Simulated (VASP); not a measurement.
# MgF2 (P4_2/mnm) in VASP: single point with PBEsol

Aim: the single point of MgF2 with PBEsol.

All numbers are computed with VASP 6.6.1; they aren't measurements. Logs are shortened: lines on timing, memory, paths and dates and some standing lists are left out, and cuts for length are marked.

### Step 1. The cell of the first run

Symmetry: P4_2/mnm, No. 136, tetragonal system. The conventional cell has a = 4.605 Å, b = 4.605 Å, c = 3.079 Å, α = 90.00°, β = 90.00°, γ = 90.00°. Mg (site symmetry mmm) has 6 F at 1.99 Å within 2.6 Å. F (site symmetry m2m) has 3 Mg at 1.99 Å and 1 F at 2.53 Å within 2.6 Å.

### Step 2. Single point, PBEsol

Input file INCAR:

```
ALGO = Normal
EDIFF = 1E-6
ENCUT = 840
GGA = PS
GGA_COMPAT = False
ISIF = 2
ISMEAR = 0
LASPH = True
LCHARG = True
LELF = True
LREAL = False
LVHAR = True
LWAVE = False
NBANDS = 33
NELM = 120
PREC = Accurate
SIGMA = 0.1
```

Input file KPOINTS:

```
k-points
0
Gamma
  4 4 6
```

Input file POSCAR:

```
MgF2
1.0
    4.6045445000      0.0000000000      0.0000000000
    0.0000000000      4.6045445000      0.0000000000
    0.0000000000      0.0000000000      3.0791770000
Mg F
2 4
Direct
    0.0000000000      0.0000000000      0.0000000000
    0.5000000000      0.5000000000      0.5000000000
    0.3060000000      0.3060000000      0.0000000000
    0.1940000000      0.8060000000      0.5000000000
    0.6940000000      0.6940000000      0.0000000000
    0.8060000000      0.1940000000      0.5000000000
```

Potentials or basis: VASP PAW PBE potentials, release 64 (Mg_sv, F).

Launch:

```console
$ cat potpaw_PBE.64/Mg_sv/POTCAR potpaw_PBE.64/F/POTCAR > POTCAR
$ mpirun -np 1 vasp_std > vasp.out
```

OUTCAR:

```text
EDIFF = 1E-6
   ENCUT = 840
   GGA = PS
   ISIF = 2
   ISMEAR = 0
   LASPH = True
   LREAL = False
   NELM = 120
   PREC = Accurate

 ion  position               nearest neighbor table
   1  0.000  0.000  0.000-   4 1.99   6 1.99   4 1.99   6 1.99   5 1.99   3 1.99
   2  0.500  0.500  0.500-   3 1.99   5 1.99   3 1.99   5 1.99   4 1.99   6 1.99
   3  0.306  0.306  0.000-   2 1.99   2 1.99   1 1.99
   4  0.194  0.806  0.500-   1 1.99   1 1.99   2 1.99
   5  0.694  0.694  0.000-   2 1.99   2 1.99   1 1.99
   6  0.806  0.194  0.500-   1 1.99   1 1.99   2 1.99

  LATTYP: Found a simple tetragonal cell.
 ALAT       =     4.6045445000
 C/A-ratio  =     0.6687256470

  Lattice vectors:

 A1 = (   4.6045445000,   0.0000000000,   0.0000000000)
 A2 = (   0.0000000000,   4.6045445000,   0.0000000000)
 A3 = (   0.0000000000,   0.0000000000,   3.0791770000)

Analysis of symmetry for initial positions (statically):
=====================================================================
 Subroutine PRICEL returns:
 Original cell was already a primitive cell.

 Routine SETGRP: Setting up the symmetry group for a
 simple tetragonal supercell.

 Subroutine GETGRP returns: Found 16 space group operations
 (whereof  8 operations were pure point group operations)
 out of a pool of 16 trial point group operations.

The static configuration has the point symmetry D_2h.
 The point group associated with its full space group is D_4h.

Analysis of symmetry for dynamics (positions and initial velocities):
=====================================================================
 Subroutine PRICEL returns:
 Original cell was already a primitive cell.

 Routine SETGRP: Setting up the symmetry group for a
 simple tetragonal supercell.

 Subroutine GETGRP returns: Found 16 space group operations
 (whereof  8 operations were pure point group operations)
 out of a pool of 16 trial point group operations.

The dynamic configuration has the point symmetry D_2h.
 The point group associated with its full space group is D_4h.

 Subroutine INISYM returns: Found 16 space group operations
 (whereof  8 operations are pure point group operations),
 and found     1 'primitive' translations

----------------------------------------------------------------------------------------

                                     Primitive cell

  volume of cell :      65.2842

  direct lattice vectors                    reciprocal lattice vectors
     4.604544500  0.000000000  0.000000000     0.217176748  0.000000000  0.000000000
     0.000000000  4.604544500  0.000000000     0.000000000  0.217176748  0.000000000
     0.000000000  0.000000000  3.079177000     0.000000000  0.000000000  0.324762104

  length of vectors
     4.604544500  4.604544500  3.079177000     0.217176748  0.217176748  0.324762104

  position of ions in fractional coordinates (direct lattice)
     0.000000000  0.000000000  0.000000000
     0.500000000  0.500000000  0.500000000
     0.306000000  0.306000000  0.000000000
     0.194000000  0.806000000  0.500000000
     0.694000000  0.694000000  0.000000000
     0.806000000  0.194000000  0.500000000

  ion indices of the primitive-cell ions
   primitive index   ion index
                 1           1
                 2           2
                 3           3
                 4           4
                 5           5
                 6           6

----------------------------------------------------------------------------------------

 KPOINTS: k-points

Automatic generation of k-mesh.
 Grid dimensions read from file:
 generate k-points for:    4    4    6

 Generating k-lattice:

  Cartesian coordinates                     Fractional coordinates (reciprocal lattice)
     0.054294187  0.000000000  0.000000000     0.250000000  0.000000000  0.000000000
     0.000000000  0.054294187  0.000000000     0.000000000  0.250000000  0.000000000
     0.000000000  0.000000000  0.054127017     0.000000000  0.000000000  0.166666667

  Length of vectors
     0.054294187  0.054294187  0.054127017

  Shift w.r.t. Gamma in fractional coordinates (k-lattice)
     0.000000000  0.000000000  0.000000000

 Subroutine IBZKPT returns following result:
 ===========================================

 Found     24 irreducible k-points:

 Following reciprocal coordinates:
            Coordinates               Weight
  0.000000  0.000000  0.000000      1.000000
  0.250000  0.000000  0.000000      4.000000
  0.500000  0.000000  0.000000      2.000000
  0.250000  0.250000  0.000000      4.000000
  0.500000  0.250000  0.000000      4.000000
  0.500000  0.500000  0.000000      1.000000
[... 16 lines left out ...]
  0.500000  0.250000  0.500000      4.000000
  0.500000  0.500000  0.500000      1.000000
   k-points           NKPTS =     24   k-points in BZ     NKDIM =     24   number of bands    NBANDS=     33
   number of dos      NEDOS =    301   number of ions     NIONS =      6
   total plane-waves  NPLWV =  69120
   dimension x,y,z NGX =    48 NGY =   48 NGZ =   30
   dimension x,y,z NGXF=    96 NGYF=   96 NGZF=   60
   ions per type =               2   4
   NGX,Y,Z   is equivalent  to a cutoff of  17.33, 17.33, 16.20 a.u.
   NGXF,Y,Z  is equivalent  to a cutoff of  34.66, 34.66, 32.39 a.u.
 SYSTEM =  unknown system
   PREC   = accura    normal or accurate (medium, high low for compatibility)
   ISTART =      0    job   : 0-new  1-cont  2-samecut
   ICHARG =      2    charge: 1-file 2-atom 10-const
   ISPIN  =      1    spin polarized calculation?
   LNONCOLLINEAR =      F non collinear calculations
   LSORBIT =      F    spin-orbit coupling
   LASPH  =      T    aspherical Exc in radial PAW
   ENCUT  =  840.0 eV  61.74 Ry    7.86 a.u.  10.88 10.88  7.28*2*pi/ulx,y,z
   NELM   =    120;   NELMIN=  2; NELMDL= -5     # of ELM steps
   EDIFF  = 0.1E-05   stopping-criterion for ELM
   LREAL  =      F    real-space projection
   EDIFFG = 0.1E-04   stopping-criterion for IOM
   NSW    =      0    number of steps for IOM
   IBRION =     -1    ionic relax: 0-MD 1-quasi-New 2-CG
   NFREE  =      0    steps in history (QN), initial steepest desc. (CG)
   ISIF   =      2    stress and relaxation
   ISYM   =      2    0-nonsym 1-usesym 2-fastsym
   POTIM  = 0.5000    time-step for ionic-motion
   TEBEG  =    0.0;   TEEND  =   0.0 temperature during run
   PSTRESS=    0.0 pullay stress
   NELECT =      48.0000    total number of electrons
   NUPDOWN=      -1.0000    fix difference up-down
   EMIN   =  10.00;   EMAX   =-10.00  energy-range for DOS
   EFERMI =   0.00;   METHOD = LEGACY
   ISMEAR =     0;   SIGMA  =   0.10  broadening in eV -4-tet -1-fermi 0-gaus
   EFERMI_NEDOS =   21; number of points for ismear=-14 and -15
   IALGO  =     38    algorithm
   IMIX   =      4    mixing-type and parameters
     AMIX     =   0.40;   BMIX     =  1.00
     AMIX_MAG =   1.60;   BMIX_MAG =  1.00
  volume/ion in A,a.u.               =      10.88        73.43
  Fermi-wavevector in a.u.,A,eV,Ry     =   1.477585  2.792231 29.705035  2.183258
  Thomas-Fermi vector in A             =   2.591971
   LORBIT       =      0    0 simple, 1 ext, 2 COOP (PROOUT), +10 PAW based schemes
   GGA     = PS    functional components
   LHFCALC =     F    Hartree Fock is set to
   AEXX    =    0.0000 exact exchange contribution
   IVDW    =     0    specifies the selected vdW correction
   LEPSILON=     F    determine dielectric tensor
   LRPA    =     F    only Hartree local field effects (RPA)
 non-spin polarized calculation
 Gauss-broadening in eV      SIGMA  =   0.10
  energy-cutoff  :      840.00
  volume of cell :       65.28
 maximum number of plane-waves:      3648
 NGX is ok and might be reduce to    48

 number of electron      48.0000019 magnetization

 Free energy of the ion-electron system (eV)
  ---------------------------------------------------
  ext. energy  EPLUGINS =         0.00000000
  ---------------------------------------------------
  free energy    TOTEN  =       -32.51311347 eV

  energy without entropy =      -32.51311347  energy(sigma->0) =      -32.51311347

 E-fermi :  -0.9953     XC(G=0): -10.1568

 val. band max:       -1.4673255002   @ k =   0.0000   0.0000   0.0000
 cond. band min:       5.4652557014   @ k =   0.0000   0.0000   0.0000
 fundamental gap:      6.9325812016
 Fermi energy:        -0.9952667732

 k-point     1 :       0.0000    0.0000    0.0000
  band No.  band energies     occupation
      1     -71.8470      2.00000
      2     -71.8458      2.00000
      3     -38.8285      2.00000
      4     -38.8285      2.00000
      5     -38.8005      2.00000
      6     -38.8005      2.00000
[... 25 lines left out ...]
     32      16.8654      0.00000
     33      16.8654      0.00000

 k-point     2 :       0.2500    0.0000    0.0000
  band No.  band energies     occupation
      1     -71.8468      2.00000
      2     -71.8459      2.00000
      3     -38.8271      2.00000
      4     -38.8270      2.00000
      5     -38.8020      2.00000
      6     -38.8020      2.00000
[... 25 lines left out ...]
     32      16.3940      0.00000
     33      16.9999      0.00000

 k-point     3 :       0.5000    0.0000    0.0000
  band No.  band energies     occupation
      1     -71.8464      2.00000
      2     -71.8464      2.00000
      3     -38.8254      2.00000
      4     -38.8254      2.00000
      5     -38.8038      2.00000
      6     -38.8038      2.00000
[... 25 lines left out ...]
     32      15.9336      0.00000
     33      16.9304      0.00000

 k-point     4 :       0.2500    0.2500    0.0000
  band No.  band energies     occupation
      1     -71.8467      2.00000
      2     -71.8461      2.00000
      3     -38.8290      2.00000
      4     -38.8255      2.00000
      5     -38.8038      2.00000
      6     -38.8003      2.00000
[... 673 lines left out ...]
     32      14.8266      0.00000
     33      15.2202      0.00000

 k-point    23 :       0.5000    0.2500    0.5000
  band No.  band energies     occupation
      1     -71.8442      2.00000
      2     -71.8442      2.00000
      3     -38.8362      2.00000
      4     -38.8362      2.00000
      5     -38.8151      2.00000
      6     -38.8151      2.00000
[... 25 lines left out ...]
     32      13.9459      0.00000
     33      15.8902      0.00000

 k-point    24 :       0.5000    0.5000    0.5000
  band No.  band energies     occupation
      1     -71.8443      2.00000
      2     -71.8443      2.00000
      3     -38.8351      2.00000
      4     -38.8351      2.00000
      5     -38.8153      2.00000
      6     -38.8153      2.00000
[... 25 lines left out ...]
     32      13.4119      0.00000
     33      16.5368      0.00000

------------------------ aborting loop because EDIFF is reached ----------------------------------------

  FORCE on cell =-STRESS in cart. coord.  units (eV):
  Direction    XX          YY          ZZ          XY          YZ          ZX
  --------------------------------------------------------------------------------------
  -------------------------------------------------------------------------------------
  Total        0.6049073      0.6049073      0.2719451     -0.0000000      0.0000000      0.0000000
  in kB       14.8453823     14.8453823      6.6739626     -0.0000000      0.0000000      0.0000000
  external PRESSURE =      12.1215757 kB  Pullay stress =       0.0000000 kB

 VOLUME and BASIS-vectors are now :
 -----------------------------------------------------------------------------
  energy-cutoff  :      840.00
  volume of cell :       65.28
      direct lattice vectors                 reciprocal lattice vectors
     4.604544500  0.000000000  0.000000000     0.217176748  0.000000000  0.000000000
     0.000000000  4.604544500  0.000000000     0.000000000  0.217176748  0.000000000
     0.000000000  0.000000000  3.079177000     0.000000000  0.000000000  0.324762104

 POSITION                                       TOTAL-FORCE (eV/Angst)
 -----------------------------------------------------------------------------------
      0.00000      0.00000      0.00000         0.000000      0.000000      0.000000
      2.30227      2.30227      1.53959         0.000000      0.000000      0.000000
      1.40899      1.40899      0.00000        -0.140822     -0.140822      0.000000
      0.89328      3.71126      1.53959         0.140822     -0.140822      0.000000
      3.19555      3.19555      0.00000         0.140822      0.140822      0.000000
      3.71126      0.89328      1.53959        -0.140822      0.140822      0.000000
 -----------------------------------------------------------------------------------
    total drift:                                0.000000     -0.000000     -0.000000

  FREE ENERGIE OF THE ION-ELECTRON SYSTEM (eV)
  ---------------------------------------------------
  free  energy   TOTEN  =       -32.5131134686 eV

  energy  without entropy=      -32.5131134686  energy(sigma->0) =      -32.51311347
```

Wall time 69 s (1 thread of Intel Xeon Platinum 8488C (Sapphire Rapids), shared host); peak memory 0.28 GiB.

What came out:

```yaml
Free_energy: -32.5131 eV
Pressure: 1.2 GPa
Largest_force: 0.199 eV/Å
Band_gap_on_the_k_mesh: 6.93 eV
```

Forces in eV/Å, atoms in the order of the input:
```
Mg   0.000  0.000  0.000
Mg   0.000  0.000  0.000
F   -0.141 -0.141  0.000
F    0.141 -0.141  0.000
F    0.141  0.141  0.000
F   -0.141  0.141  0.000
```

Stress tensor (GPa, compression positive):
```
1.48 0.00 0.00
0.00 1.48 0.00
0.00 0.00 0.67
```

Levels at points of the mesh, in eV from the valence-band top:
| k point | band 21 | band 22 | band 23 | band 24 | band 25 | band 26 | band 27 | band 28 |
| --- | --- | --- | --- | --- | --- | --- | --- | --- |
| (0.00, 0.00, 0.00) | -0.77 | -0.29 | -0.29 | 0.00 | 6.93 | 12.05 | 12.05 | 13.42 |
| (0.50, 0.00, 0.00) | -1.02 | -1.02 | -0.38 | -0.38 | 9.36 | 9.36 | 13.26 | 13.26 |
| (0.50, 0.50, 0.00) | -0.87 | -0.87 | -0.75 | -0.75 | 11.10 | 11.10 | 11.10 | 11.10 |
| (0.00, 0.00, 0.50) | -1.15 | -1.15 | -0.87 | -0.87 | 11.62 | 11.62 | 14.69 | 14.69 |
| (0.50, 0.00, 0.50) | -0.73 | -0.73 | -0.66 | -0.66 | 12.56 | 12.56 | 13.25 | 13.25 |
| (0.50, 0.50, 0.50) | -0.59 | -0.59 | -0.49 | -0.49 | 13.07 | 13.07 | 13.32 | 13.32 |

Caveat: the PAW data sets were made with another functional, which shifts forces and pressure a little.
